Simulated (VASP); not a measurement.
# Cr (P6/mmm) in VASP: a series of runs

The runs below take Cr through single point, with LDA.

Everything below comes from runs of VASP 6.6.1. Logs are shortened: lines on timing, memory, paths and dates and some standing lists are left out, and cuts for length are marked.

**1. The cell of the first run**

It takes space group P6/mmm (No. 191, hexagonal). Conventional cell: a = 3.978 Å, b = 3.978 Å, c = 2.137 Å, α = 90.00°, β = 90.00°, γ = 120.00°. Within 2.8 Å of Cr (site symmetry 6/mmm) lie 14 Cr at 2.14 to 2.53 Å. Within 2.8 Å of Cr (site symmetry -6m2) lie 11 Cr at 2.14 to 2.53 Å.

This isn't the form of Cr at room conditions, which is bcc.

**2. Single point, LDA (9.76 Å³/atom)**

INCAR

```
PREC     = Accurate       # precision mode
ENCUT    = 700            # plane-wave cutoff, eV
EDIFF    = 1E-6           # SCF threshold, eV
ISMEAR   = -1             # smearing method
SIGMA    = 0.1            # smearing width, eV
LREAL    = F              # projectors in reciprocal space
LASPH    = T              # aspherical terms in the spheres
NELM     = 120            # most SCF steps
ALGO     = Normal         # electronic algorithm
ISIF     = 2              # what is computed and relaxed
LWAVE    = F              # write WAVECAR
LCHARG   = F              # write CHGCAR
NBANDS   = 28             # bands
GGA_COMPAT= F
```

KPOINTS

```
Automatic mesh
0
Gamma
  10 10 16
```

POSCAR

```
Cr
1.0
    3.9783193456      0.0000000000      0.0000000000
   -1.9891596728      3.4453256177      0.0000000000
    0.0000000000      0.0000000000      2.1370117842
Cr
3
Direct
    1.0000000000      0.0000000000      0.0000000000
    0.3333333333      0.6666666667      0.5000000000
    0.6666666667      0.3333333333      0.5000000000
```

Potentials or basis: VASP PAW LDA potentials, release 64 (Cr_sv).

Started as:

```sh
$ cat potpaw_LDA.64/Cr_sv/POTCAR > POTCAR
$ mpirun -np 1 vasp_std > vasp.out
```

OUTCAR:

```text
PREC = Accurate
   ENCUT = 700
   EDIFF = 1E-6
   ISMEAR = -1
   LREAL = F
   LASPH = T
   NELM = 120
   ISIF = 2

 ion  position               nearest neighbor table
   1  0.000  0.000  0.000-   2 2.53   3 2.53   2 2.53   3 2.53   3 2.53   3 2.53   2 2.53   2 2.53
                             3 2.53   3 2.53   2 2.53   2 2.53
   2  0.333  0.667  0.500-   3 2.30   3 2.30   3 2.30   1 2.53   1 2.53   1 2.53   1 2.53   1 2.53
                             1 2.53
   3  0.667  0.333  0.500-   2 2.30   2 2.30   2 2.30   1 2.53   1 2.53   1 2.53   1 2.53   1 2.53
                             1 2.53

  LATTYP: Found a hexagonal cell.
 ALAT       =     3.9783193456
 C/A-ratio  =     0.5371644653

  Lattice vectors:

 A1 = (   3.9783193456,   0.0000000000,   0.0000000000)
 A2 = (  -1.9891596728,   3.4453256177,   0.0000000000)
 A3 = (   0.0000000000,   0.0000000000,   2.1370117842)

Analysis of symmetry for initial positions (statically):
=====================================================================
 Subroutine PRICEL returns:
 Original cell was already a primitive cell.

 Routine SETGRP: Setting up the symmetry group for a
 hexagonal supercell.

 Subroutine GETGRP returns: Found 24 space group operations
 (whereof 24 operations were pure point group operations)
 out of a pool of 24 trial point group operations.

The static configuration has the point symmetry D_6h.

Analysis of symmetry for dynamics (positions and initial velocities):
=====================================================================
 Subroutine PRICEL returns:
 Original cell was already a primitive cell.

 Routine SETGRP: Setting up the symmetry group for a
 hexagonal supercell.

 Subroutine GETGRP returns: Found 24 space group operations
 (whereof 24 operations were pure point group operations)
 out of a pool of 24 trial point group operations.

The dynamic configuration has the point symmetry D_6h.

 Subroutine INISYM returns: Found 24 space group operations
 (whereof 24 operations are pure point group operations),
 and found     1 'primitive' translations

----------------------------------------------------------------------------------------

                                     Primitive cell

  volume of cell :      29.2912

  direct lattice vectors                    reciprocal lattice vectors
     3.978319346  0.000000000  0.000000000     0.251362425  0.145124164  0.000000000
    -1.989159673  3.445325618  0.000000000     0.000000000  0.290248328  0.000000000
     0.000000000  0.000000000  2.137011784     0.000000000  0.000000000  0.467943138

  length of vectors
     3.978319346  3.978319346  2.137011784     0.290248328  0.290248328  0.467943138

  position of ions in fractional coordinates (direct lattice)
     0.000000000  0.000000000  0.000000000
     0.333333333  0.666666667  0.500000000
     0.666666667  0.333333333  0.500000000

  ion indices of the primitive-cell ions
   primitive index   ion index
                 1           1
                 2           2
                 3           3

----------------------------------------------------------------------------------------

 KPOINTS: Automatic mesh

Automatic generation of k-mesh.
 Grid dimensions read from file:
 generate k-points for:   10   10   16

 Generating k-lattice:

  Cartesian coordinates                     Fractional coordinates (reciprocal lattice)
     0.025136243  0.014512416  0.000000000     0.100000000  0.000000000  0.000000000
     0.000000000  0.029024833  0.000000000     0.000000000  0.100000000  0.000000000
     0.000000000  0.000000000  0.029246446     0.000000000  0.000000000  0.062500000

  Length of vectors
     0.029024833  0.029024833  0.029246446

  Shift w.r.t. Gamma in fractional coordinates (k-lattice)
     0.000000000  0.000000000  0.000000000

 Subroutine IBZKPT returns following result:
 ===========================================

 Found    126 irreducible k-points:

 Following reciprocal coordinates:
            Coordinates               Weight
  0.000000  0.000000  0.000000      1.000000
  0.100000 -0.000000  0.000000      6.000000
  0.200000 -0.000000  0.000000      6.000000
  0.300000  0.000000  0.000000      6.000000
  0.400000 -0.000000  0.000000      6.000000
  0.500000 -0.000000  0.000000      3.000000
[... 16 lines left out ...]
  0.300000  0.100000  0.062500     24.000000
  0.400000  0.100000  0.062500     24.000000
 [... further k-points ...]
   k-points           NKPTS =    126   k-points in BZ     NKDIM =    126   number of bands    NBANDS=     28
   number of dos      NEDOS =    301   number of ions     NIONS =      3
   total plane-waves  NPLWV =  23328
   dimension x,y,z NGX =    36 NGY =   36 NGZ =   18
   dimension x,y,z NGXF=    72 NGYF=   72 NGZF=   36
   ions per type =               3
   NGX,Y,Z   is equivalent  to a cutoff of  15.04, 15.04, 14.00 a.u.
   NGXF,Y,Z  is equivalent  to a cutoff of  30.09, 30.09, 28.01 a.u.
 SYSTEM =  unknown system
   PREC   = accura    normal or accurate (medium, high low for compatibility)
   ISTART =      0    job   : 0-new  1-cont  2-samecut
   ICHARG =      2    charge: 1-file 2-atom 10-const
   ISPIN  =      1    spin polarized calculation?
   LNONCOLLINEAR =      F non collinear calculations
   LSORBIT =      F    spin-orbit coupling
   LASPH  =      T    aspherical Exc in radial PAW
   ENCUT  =  700.0 eV  51.45 Ry    7.17 a.u.   8.58  8.58  4.61*2*pi/ulx,y,z
   NELM   =    120;   NELMIN=  2; NELMDL= -5     # of ELM steps
   EDIFF  = 0.1E-05   stopping-criterion for ELM
   LREAL  =      F    real-space projection
   EDIFFG = 0.1E-04   stopping-criterion for IOM
   NSW    =      0    number of steps for IOM
   IBRION =     -1    ionic relax: 0-MD 1-quasi-New 2-CG
   NFREE  =      0    steps in history (QN), initial steepest desc. (CG)
   ISIF   =      2    stress and relaxation
   ISYM   =      2    0-nonsym 1-usesym 2-fastsym
   POTIM  = 0.5000    time-step for ionic-motion
   TEBEG  =    0.0;   TEEND  =   0.0 temperature during run
   PSTRESS=    0.0 pullay stress
   NELECT =      42.0000    total number of electrons
   NUPDOWN=      -1.0000    fix difference up-down
   EMIN   =  10.00;   EMAX   =-10.00  energy-range for DOS
   EFERMI =   0.00;   METHOD = LEGACY
   ISMEAR =    -1;   SIGMA  =   0.10  broadening in eV -4-tet -1-fermi 0-gaus
   EFERMI_NEDOS =   21; number of points for ismear=-14 and -15
   IALGO  =     38    algorithm
   IMIX   =      4    mixing-type and parameters
     AMIX     =   0.40;   BMIX     =  1.00
     AMIX_MAG =   1.60;   BMIX_MAG =  1.00
  volume/ion in A,a.u.               =       9.76        65.89
  Fermi-wavevector in a.u.,A,eV,Ry     =   1.846059  3.488546 46.367770  3.407935
  Thomas-Fermi vector in A             =   2.897188
   LORBIT       =      0    0 simple, 1 ext, 2 COOP (PROOUT), +10 PAW based schemes
   GGA     = CA    functional components
   LHFCALC =     F    Hartree Fock is set to
   AEXX    =    0.0000 exact exchange contribution
   IVDW    =     0    specifies the selected vdW correction
   LEPSILON=     F    determine dielectric tensor
   LRPA    =     F    only Hartree local field effects (RPA)
 non-spin polarized calculation
  energy-cutoff  :      700.00
  volume of cell :       29.29
 maximum number of plane-waves:      1275
 NGX is ok and might be reduce to    36
   NGX = 17   NGY = 17   NGZ =  9

 number of electron      42.0000018 magnetization

 Free energy of the ion-electron system (eV)
  ---------------------------------------------------
  ext. energy  EPLUGINS =         0.00000000
  ---------------------------------------------------
  free energy    TOTEN  =       -30.56739376 eV

  energy without entropy =      -30.44016508  energy(sigma->0) =      -30.50377942

 E-fermi :  16.6309     XC(G=0): -15.0526

 val. band max:       16.6297470350   @ k =   0.2000   0.1000   0.1875
 cond. band min:      16.6318767453   @ k =   0.1000  -0.0000   0.2500
 fundamental gap:      0.0021297103
 Fermi energy:        16.6308550401

 k-point     1 :       0.0000    0.0000    0.0000
  band No.  band energies     occupation
      1     -54.4418      2.00000
      2     -54.1357      2.00000
      3     -53.9818      2.00000
      4     -26.3176      2.00000
      5     -26.3176      2.00000
      6     -26.2243      2.00000
[... 20 lines left out ...]
     27      20.0445      0.00000
     28      20.0445      0.00000

 k-point     2 :       0.1000   -0.0000    0.0000
  band No.  band energies     occupation
      1     -54.4317      2.00000
      2     -54.1391      2.00000
      3     -53.9888      2.00000
      4     -26.4173      2.00000
      5     -26.3948      2.00000
      6     -26.1154      2.00000
[... 20 lines left out ...]
     27      19.9478      0.00000
     28      20.0276      0.00000

 k-point     3 :       0.2000   -0.0000    0.0000
  band No.  band energies     occupation
      1     -54.4033      2.00000
      2     -54.1488      2.00000
      3     -54.0088      2.00000
      4     -26.5338      2.00000
      5     -26.4393      2.00000
      6     -25.9723      2.00000
[... 20 lines left out ...]
     27      19.6818      0.00000
     28      19.9763      0.00000

 k-point     4 :       0.3000    0.0000    0.0000
  band No.  band energies     occupation
      1     -54.3614      2.00000
      2     -54.1637      2.00000
      3     -54.0374      2.00000
      4     -26.6252      2.00000
      5     -26.4063      2.00000
      6     -25.8399      2.00000
[... 20 lines left out ...]
     27      19.3285      0.00000
     28      19.8887      0.00000

 k-point     5 :       0.4000   -0.0000    0.0000
  band No.  band energies     occupation
      1     -54.3163      2.00000
      2     -54.1830      2.00000
      3     -54.0646      2.00000
      4     -26.6830      2.00000
      5     -26.2956      2.00000
      6     -25.9204      2.00000
[... 20 lines left out ...]
     27      19.4723      0.00000
     28      19.7520      0.00000

 k-point     6 :       0.5000   -0.0000    0.0000
  band No.  band energies     occupation
      1     -54.2920      2.00000
      2     -54.1963      2.00000
      3     -54.0761      2.00000
      4     -26.7028      2.00000
      5     -26.1227      2.00000
      6     -26.1220      2.00000
[... 463 lines left out ...]
      5     -26.4430      2.00000
      6     -25.9859      2.00000
[... 20 lines left out ...]
     27      19.6134      0.00000
     28      19.8590      0.00000

 k-point    22 :       0.2000    0.1000    0.0625
  band No.  band energies     occupation
      1     -54.3599      2.00000
      2     -54.1435      2.00000
      3     -54.0125      2.00000
      4     -26.5463      2.00000
      5     -26.4503      2.00000
      6     -25.8708      2.00000
[... 20 lines left out ...]
     27      19.2715      0.00000
     28      19.7857      0.00000

 k-point    23 :       0.3000    0.1000    0.0625
  band No.  band energies     occupation
      1     -54.3168      2.00000
      2     -54.1578      2.00000
      3     -54.0428      2.00000
      4     -26.6122      2.00000
      5     -26.3778      2.00000
      6     -25.8635      2.00000
[... 20 lines left out ...]
     27      19.3243      0.00000
     28      19.6721      0.00000

 k-point    24 :       0.4000    0.1000    0.0625
  band No.  band energies     occupation
      1     -54.2804      2.00000
      2     -54.1726      2.00000
      3     -54.0652      2.00000
      4     -26.6475      2.00000
      5     -26.2361      2.00000
      6     -26.0457      2.00000
[... 20 lines left out ...]
     27      19.5070      0.00000
     28      19.6396      0.00000

 [... further k-points ...]

------------------------ aborting loop because EDIFF is reached ----------------------------------------

  FORCE on cell =-STRESS in cart. coord.  units (eV):
  Direction    XX          YY          ZZ          XY          YZ          ZX
  --------------------------------------------------------------------------------------
  -------------------------------------------------------------------------------------
  Total        8.0452630      8.0452630      8.9319692      0.0000000      0.0000000      0.0000000
  in kB      440.0621315    440.0621315    488.5634444      0.0000000      0.0000000      0.0000000
  external PRESSURE =     456.2292358 kB  Pullay stress =       0.0000000 kB

 VOLUME and BASIS-vectors are now :
 -----------------------------------------------------------------------------
  energy-cutoff  :      700.00
  volume of cell :       29.29
      direct lattice vectors                 reciprocal lattice vectors
     3.978319346  0.000000000  0.000000000     0.251362425  0.145124164  0.000000000
    -1.989159673  3.445325618  0.000000000     0.000000000  0.290248328  0.000000000
     0.000000000  0.000000000  2.137011784     0.000000000  0.000000000  0.467943138

 POSITION                                       TOTAL-FORCE (eV/Angst)
 -----------------------------------------------------------------------------------
      0.00000      0.00000      0.00000         0.000000      0.000000     -0.000000
     -0.00000      2.29688      1.06851         0.000000      0.000000      0.000000
      1.98916      1.14844      1.06851        -0.000000      0.000000     -0.000000
 -----------------------------------------------------------------------------------
    total drift:                                0.000000      0.000000     -0.000000

  FREE ENERGIE OF THE ION-ELECTRON SYSTEM (eV)
  ---------------------------------------------------
  free  energy   TOTEN  =       -30.5673937581 eV

  energy  without entropy=      -30.4401650767  energy(sigma->0) =      -30.50377942
```

Run time: 2 min. Hardware: 1 thread of Intel Xeon Platinum 8259CL at 2.50GHz (Skylake/Cascade Lake), shared host; peak memory 0.23 GiB.

What came out:

```
Free energy            : -30.5674 eV
Pressure               : 45.6 GPa
Band gap on the k mesh : zero (bands 21 and 22 overlap by 1.46 eV)
```

Stress tensor (GPa, compression positive):
```
44.01  0.00  0.00
 0.00 44.01  0.00
 0.00  0.00 48.86
```

Caveat: the cell stands under pressure; the run has no spin polarisation. Spin polarisation is off, so any magnetic state and its effect on volume and gap are missing.

**3. Single point, LDA (10.21 Å³/atom)**

This run uses another cell than the first one, of 10.21 Å³/atom.

INCAR

```
  ALGO = Normal
  EDIFF = 1E-6
  ENCUT = 700
  GGA = CA
  GGA_COMPAT = F
  ISIF = 2
  ISMEAR = -1
  LASPH = T
  LCHARG = F
  LREAL = F
  LWAVE = F
  NBANDS = 28
  NELM = 120
  PREC = Accurate
  SIGMA = 0.1
```

KPOINTS

```
k-points
0
Gamma
  10 10 16
```

POSCAR

```
Cr
1.0
    4.0377060017      0.0000000000      0.0000000000
   -2.0188530008      3.4967559705      0.0000000000
    0.0000000000      0.0000000000      2.1689121856
Cr
3
Direct
    1.0000000000      0.0000000000      0.0000000000
    0.3333333333      0.6666666667      0.5000000000
    0.6666666667      0.3333333333      0.5000000000
```

Potentials or basis: VASP PAW LDA potentials, release 64 (Cr_sv).

Started as:

```sh
$ cat potpaw_LDA.64/Cr_sv/POTCAR > POTCAR
$ mpirun -np 1 vasp_std > vasp.out
```

Run time: 2.2 min. Hardware: 1 thread of Intel Xeon Platinum 8259CL at 2.50GHz (Skylake/Cascade Lake), shared host; peak memory 0.23 GiB.

It converged, with:

* Free energy: -30.8706 eV
* Pressure: 27.0 GPa
* Band gap on the k mesh: zero (bands 21 and 22 overlap by 1.28 eV)

Stress tensor (GPa, compression positive):
```
25.92  0.00  0.00
 0.00 25.92  0.00
 0.00  0.00 29.24
```

Levels at points of the mesh, in eV from the Fermi level:
```
           k point  band 18  band 19  band 20  band 21  band 22  band 23  band 24  band 25
(0.00, 0.00, 0.00)    -2.40    -2.40    -2.25    -0.48    -0.48     1.58     1.58     1.64
(0.50, 0.00, 0.00)    -2.47    -2.20    -2.08     0.79     0.89     1.65     1.75     1.82
(0.00, 0.00, 0.50)    -1.60    -1.24    -1.24     0.10     0.10     1.85     1.85     2.36
(0.50, 0.00, 0.50)    -1.72    -1.69    -0.21    -0.16     1.04     1.35     1.81     1.87
```

Caveat: the cell stands under pressure; the run has no spin polarisation.
